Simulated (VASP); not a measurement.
# O (Im-3m) in VASP: notebook

O is run at these levels: PBEsol; tasks: single point.

Everything below comes from runs of VASP 6.6.1. Logs are shortened: lines on timing, memory, paths and dates and some standing lists are left out, and cuts for length are marked.

### 1 The cell of the first run

Symmetry: Im-3m, No. 229, cubic system. Conventional cell: a = 2.576 Å, b = 2.576 Å, c = 2.576 Å, α = 90.00°, β = 90.00°, γ = 90.00°. O (site symmetry m-3m) has 14 O at 2.23 to 2.58 Å within 3.0 Å.

### 2 Single point, PBEsol (Se replaced by O, lengths x 0.730, strained)

File INCAR:

```
PREC     = Accurate       # precision mode
ENCUT    = 600            # plane-wave cutoff, eV
EDIFF    = 1E-6           # SCF threshold, eV
ISMEAR   = 0              # smearing method
SIGMA    = 0.1            # smearing width, eV
LREAL    = False          # projectors in reciprocal space
LASPH    = True           # aspherical terms in the spheres
NELM     = 120            # most SCF steps
ALGO     = Normal         # electronic algorithm
ISIF     = 2              # what is computed and relaxed
LWAVE    = False          # write WAVECAR
LCHARG   = True           # write CHGCAR
GGA      = PS             # functional
LELF     = True           # ELF
LVHAR    = True         
NBANDS   = 9              # bands
GGA_COMPAT= False
```

File KPOINTS:

```
Automatic mesh
0
Gamma
  22 22 22
```

File POSCAR:

```
O
1.0
   -1.2881970723      1.2881970723      1.2881970723
    1.2881970723     -1.2881970723      1.2881970723
    1.2881970723      1.2881970723     -1.2881970723
O
1
Direct
    0.0000000000      0.0000000000      0.0000000000
```

Potentials or basis: VASP PAW PBE potentials, release 64 (O).

Run with:

```sh
cat potpaw_PBE.64/O/POTCAR > POTCAR
mpirun -np 1 vasp_std > vasp.out
```

OUTCAR:

```text
PREC = Accurate
   ENCUT = 600
   EDIFF = 1E-6
   ISMEAR = 0
   LREAL = False
   LASPH = True
   NELM = 120
   ISIF = 2
   GGA = PS

 ion  position               nearest neighbor table
   1  0.000  0.000  0.000-

  LATTYP: Found a body centered cubic cell.
 ALAT       =     2.5763941446

  Lattice vectors:

 A1 = (  -1.2881970723,   1.2881970723,   1.2881970723)
 A2 = (   1.2881970723,  -1.2881970723,   1.2881970723)
 A3 = (   1.2881970723,   1.2881970723,  -1.2881970723)

Analysis of symmetry for initial positions (statically):
=====================================================================
 Subroutine PRICEL returns:
 Original cell was already a primitive cell.

 Routine SETGRP: Setting up the symmetry group for a
 body centered cubic supercell.

 Subroutine GETGRP returns: Found 48 space group operations
 (whereof 48 operations were pure point group operations)
 out of a pool of 48 trial point group operations.

The static configuration has the point symmetry O_h .

Analysis of symmetry for dynamics (positions and initial velocities):
=====================================================================
 Subroutine PRICEL returns:
 Original cell was already a primitive cell.

 Routine SETGRP: Setting up the symmetry group for a
 body centered cubic supercell.

 Subroutine GETGRP returns: Found 48 space group operations
 (whereof 48 operations were pure point group operations)
 out of a pool of 48 trial point group operations.

The dynamic configuration has the point symmetry O_h .

 Subroutine INISYM returns: Found 48 space group operations
 (whereof 48 operations are pure point group operations),
 and found     1 'primitive' translations

----------------------------------------------------------------------------------------

                                     Primitive cell

  volume of cell :       8.5508

  direct lattice vectors                    reciprocal lattice vectors
    -1.288197072  1.288197072  1.288197072     0.000000000  0.388139370  0.388139370
     1.288197072 -1.288197072  1.288197072     0.388139370  0.000000000  0.388139370
     1.288197072  1.288197072 -1.288197072     0.388139370  0.388139370  0.000000000

  length of vectors
     2.231222779  2.231222779  2.231222779     0.548911961  0.548911961  0.548911961

  position of ions in fractional coordinates (direct lattice)
     0.000000000  0.000000000  0.000000000

  ion indices of the primitive-cell ions
   primitive index   ion index
                 1           1

----------------------------------------------------------------------------------------

 KPOINTS: Automatic mesh

Automatic generation of k-mesh.
 Grid dimensions read from file:
 generate k-points for:   22   22   22

 Generating k-lattice:

  Cartesian coordinates                     Fractional coordinates (reciprocal lattice)
     0.000000000  0.017642699  0.017642699     0.045454545  0.000000000  0.000000000
     0.017642699  0.000000000  0.017642699     0.000000000  0.045454545  0.000000000
     0.017642699  0.017642699  0.000000000     0.000000000  0.000000000  0.045454545

  Length of vectors
     0.024950544  0.024950544  0.024950544

  Shift w.r.t. Gamma in fractional coordinates (k-lattice)
     0.000000000  0.000000000  0.000000000

 Subroutine IBZKPT returns following result:
 ===========================================

 Found    328 irreducible k-points:

 Following reciprocal coordinates:
            Coordinates               Weight
  0.000000  0.000000  0.000000      1.000000
  0.045455  0.000000  0.000000     12.000000
  0.090909  0.000000  0.000000     12.000000
  0.136364  0.000000  0.000000     12.000000
  0.181818  0.000000  0.000000     12.000000
  0.227273  0.000000  0.000000     12.000000
[... 16 lines left out ...]
  0.090909  0.090909  0.000000     24.000000
  0.136364  0.090909  0.000000     48.000000
 [... further k-points ...]
   k-points           NKPTS =    328   k-points in BZ     NKDIM =    328   number of bands    NBANDS=      9
   number of dos      NEDOS =    301   number of ions     NIONS =      1
   total plane-waves  NPLWV =   5832
   dimension x,y,z NGX =    18 NGY =   18 NGZ =   18
   dimension x,y,z NGXF=    36 NGYF=   36 NGZF=   36
   ions per type =               1
   NGX,Y,Z   is equivalent  to a cutoff of  13.41, 13.41, 13.41 a.u.
   NGXF,Y,Z  is equivalent  to a cutoff of  26.82, 26.82, 26.82 a.u.
 SYSTEM =  unknown system
   PREC   = accura    normal or accurate (medium, high low for compatibility)
   ISTART =      0    job   : 0-new  1-cont  2-samecut
   ICHARG =      2    charge: 1-file 2-atom 10-const
   ISPIN  =      1    spin polarized calculation?
   LNONCOLLINEAR =      F non collinear calculations
   LSORBIT =      F    spin-orbit coupling
   LASPH  =      T    aspherical Exc in radial PAW
   ENCUT  =  600.0 eV  44.10 Ry    6.64 a.u.   4.46  4.46  4.46*2*pi/ulx,y,z
   NELM   =    120;   NELMIN=  2; NELMDL= -5     # of ELM steps
   EDIFF  = 0.1E-05   stopping-criterion for ELM
   LREAL  =      F    real-space projection
   EDIFFG = 0.1E-04   stopping-criterion for IOM
   NSW    =      0    number of steps for IOM
   IBRION =     -1    ionic relax: 0-MD 1-quasi-New 2-CG
   NFREE  =      0    steps in history (QN), initial steepest desc. (CG)
   ISIF   =      2    stress and relaxation
   ISYM   =      2    0-nonsym 1-usesym 2-fastsym
   POTIM  = 0.5000    time-step for ionic-motion
   TEBEG  =    0.0;   TEEND  =   0.0 temperature during run
   PSTRESS=    0.0 pullay stress
   NELECT =       6.0000    total number of electrons
   NUPDOWN=      -1.0000    fix difference up-down
   EMIN   =  10.00;   EMAX   =-10.00  energy-range for DOS
   EFERMI =   0.00;   METHOD = LEGACY
   ISMEAR =     0;   SIGMA  =   0.10  broadening in eV -4-tet -1-fermi 0-gaus
   EFERMI_NEDOS =   21; number of points for ismear=-14 and -15
   IALGO  =     38    algorithm
   IMIX   =      4    mixing-type and parameters
     AMIX     =   0.40;   BMIX     =  1.00
     AMIX_MAG =   1.60;   BMIX_MAG =  1.00
  volume/ion in A,a.u.               =       8.55        57.70
  Fermi-wavevector in a.u.,A,eV,Ry     =   1.454754  2.749087 28.794141  2.116310
  Thomas-Fermi vector in A             =   2.571868
   LORBIT       =      0    0 simple, 1 ext, 2 COOP (PROOUT), +10 PAW based schemes
   GGA     = PS    functional components
   LHFCALC =     F    Hartree Fock is set to
   AEXX    =    0.0000 exact exchange contribution
   IVDW    =     0    specifies the selected vdW correction
   LEPSILON=     F    determine dielectric tensor
   LRPA    =     F    only Hartree local field effects (RPA)
 non-spin polarized calculation
 Gauss-broadening in eV      SIGMA  =   0.10
  energy-cutoff  :      600.00
  volume of cell :        8.55
 maximum number of plane-waves:       321
 NGX is ok and might be reduce to    18

 number of electron       6.0000004 magnetization

 Free energy of the ion-electron system (eV)
  ---------------------------------------------------
  ext. energy  EPLUGINS =         0.00000000
  ---------------------------------------------------
  free energy    TOTEN  =        -2.75707804 eV

  energy without entropy =       -2.75040333  energy(sigma->0) =       -2.75374068

 E-fermi :   1.0782     XC(G=0): -11.9878

 val. band max:        1.0757046258   @ k =   0.2273   0.1364  -0.0000
 cond. band min:       1.0876405455   @ k =   0.0909   0.0909   0.0000
 fundamental gap:      0.0119359197
 Fermi energy:         1.0781741857

 k-point     1 :       0.0000    0.0000    0.0000
  band No.  band energies     occupation
      1     -19.3377      2.00000
      2       2.7228      0.00000
      3       2.7228      0.00000
      4       2.7228      0.00000
      5      17.9671      0.00000
      6      35.9146      0.00000
      7      35.9146      0.00000
      8      35.9146      0.00000
      9      39.4688      0.00000

 k-point     2 :       0.0455    0.0000    0.0000
  band No.  band energies     occupation
      1     -19.2799      2.00000
      2       2.5686      0.00000
      3       2.6817      0.00000
      4       2.7170      0.00000
      5      18.0875      0.00000
      6      35.2802      0.00000
      7      35.3530      0.00000
      8      36.0878      0.00000
      9      38.4210      0.00000

 k-point     3 :       0.0909    0.0000    0.0000
  band No.  band energies     occupation
      1     -19.1081      2.00000
      2       2.1244      0.00000
      3       2.5631      0.00000
      4       2.6999      0.00000
      5      18.4271      0.00000
      6      33.4048      0.00000
      7      34.1551      0.00000
      8      36.6001      0.00000
      9      38.0330      0.00000

 k-point     4 :       0.1364    0.0000    0.0000
  band No.  band energies     occupation
      1     -18.8268      2.00000
      2       1.4372      0.00000
      3       2.3798      0.00000
      4       2.6725      0.00000
      5      18.9272      0.00000
      6      31.2398      0.00000
      7      32.8355      0.00000
      8      37.2749      0.00000
      9      37.4304      0.00000
[... 205 lines left out ...]
 k-point    22 :       0.4545    0.0455    0.0000
  band No.  band energies     occupation
      1     -15.3090      2.00000
      2      -4.8746      2.00000
      3       0.8541      1.99847
      4       2.3464      0.00000
      5      20.1803      0.00000
      6      25.5771      0.00000
      7      27.1872      0.00000
      8      36.9760      0.00000
      9      43.6946      0.00000

 k-point    23 :       0.0909    0.0909    0.0000
  band No.  band energies     occupation
      1     -18.6610      2.00000
      2       1.0876      0.89350
      3       2.3426      0.00000
      4       2.5483      0.00000
      5      19.2078      0.00000
      6      30.5899      0.00000
      7      31.7087      0.00000
      8      36.7712      0.00000
      9      37.8857      0.00000

 k-point    24 :       0.1364    0.0909    0.0000
  band No.  band energies     occupation
      1     -18.2840      2.00000
      2       0.3080      2.00000
      3       2.0945      0.00000
      4       2.4795      0.00000
      5      19.7669      0.00000
      6      28.8946      0.00000
      7      30.5635      0.00000
      8      36.6504      0.00000
      9      38.9157      0.00000

 [... further k-points ...]

------------------------ aborting loop because EDIFF is reached ----------------------------------------

  FORCE on cell =-STRESS in cart. coord.  units (eV):
  Direction    XX          YY          ZZ          XY          YZ          ZX
  --------------------------------------------------------------------------------------
  -------------------------------------------------------------------------------------
  Total       -1.0802549     -1.0802549     -1.0802549      0.0000000     -0.0000000      0.0000000
  in kB     -202.4090432   -202.4090432   -202.4090432      0.0000000     -0.0000000      0.0000000
  external PRESSURE =    -202.4090432 kB  Pullay stress =       0.0000000 kB

 VOLUME and BASIS-vectors are now :
 -----------------------------------------------------------------------------
  energy-cutoff  :      600.00
  volume of cell :        8.55
      direct lattice vectors                 reciprocal lattice vectors
    -1.288197072  1.288197072  1.288197072     0.000000000  0.388139370  0.388139370
     1.288197072 -1.288197072  1.288197072     0.388139370  0.000000000  0.388139370
     1.288197072  1.288197072 -1.288197072     0.388139370  0.388139370  0.000000000

 POSITION                                       TOTAL-FORCE (eV/Angst)
 -----------------------------------------------------------------------------------
      0.00000      0.00000      0.00000        -0.000000      0.000000      0.000000
 -----------------------------------------------------------------------------------
    total drift:                                0.000000      0.000000      0.000000

  FREE ENERGIE OF THE ION-ELECTRON SYSTEM (eV)
  ---------------------------------------------------
  free  energy   TOTEN  =        -2.7570780362 eV

  energy  without entropy=       -2.7504033308  energy(sigma->0) =       -2.75374068
```

Run time: 20 s. Hardware: 1 thread of Intel Xeon 8481C, shared host; peak memory 0.13 GiB.

Results:

```yaml
Free_energy: -2.7571 eV
Pressure: -20.2 GPa
Band_gap_on_the_k_mesh: zero (bands 3 and 4 overlap by 4.30 eV)
```

Caveat: the cell differs from its parent crystal (Se replaced by O, lengths x 0.730, strained); the cell stands under tension; the PAW data sets were made with another functional, which shifts forces and pressure a little.

### 3 Single point, PBEsol (Se replaced by O, lengths x 0.730, strained)

File INCAR:

```
PREC = Accurate
ENCUT = 600
EDIFF = 1E-6
ISMEAR = 0
SIGMA = 0.1
LREAL = False
LASPH = True
NELM = 120
ALGO = Normal
ISIF = 2
LWAVE = False
LCHARG = True
GGA = PS
LELF = True
LVHAR = True
NBANDS = 9
GGA_COMPAT = False
```

File KPOINTS:

```
regular mesh
0
Gamma
  24 24 24
```

File POSCAR:

```
O
1.0
   -1.2413164629      1.2413164629      1.2413164629
    1.2413164629     -1.2413164629      1.2413164629
    1.2413164629      1.2413164629     -1.2413164629
O
1
Direct
    0.0000000000      0.0000000000      0.0000000000
```

Potentials or basis: VASP PAW PBE potentials, release 64 (O).

Run with:

```sh
cat potpaw_PBE.64/O/POTCAR > POTCAR
mpirun -np 1 vasp_std > vasp.out
```

Run time: 33 s. Hardware: 1 thread of Intel Xeon (Emerald Rapids), shared host; peak memory 0.14 GiB.

Results (log left out):

- Free energy: -2.8416 eV
- Pressure: -8.1 GPa
- Band gap on the k mesh: zero (bands 3 and 4 overlap by 5.18 eV)

Levels at points of the mesh, in eV from the Fermi level:
| k point | band 1 | band 2 | band 3 | band 4 | band 5 | band 6 | band 7 |
| --- | --- | --- | --- | --- | --- | --- | --- |
| (0.00, 0.00, 0.00) | -21.63 | 1.89 | 1.89 | 1.89 | 18.77 | 36.27 | 36.27 |
| (0.50, 0.00, 0.00) | -16.71 | -7.06 | -0.21 | 1.51 | 19.75 | 26.34 | 26.92 |
| (0.50, 0.50, 0.50) | -13.90 | -3.13 | -3.13 | -3.13 | 17.05 | 17.05 | 36.32 |

Caveat: the cell differs from its parent crystal (Se replaced by O, lengths x 0.730, strained); the cell stands under tension; the PAW data sets were made with another functional, which shifts forces and pressure a little.
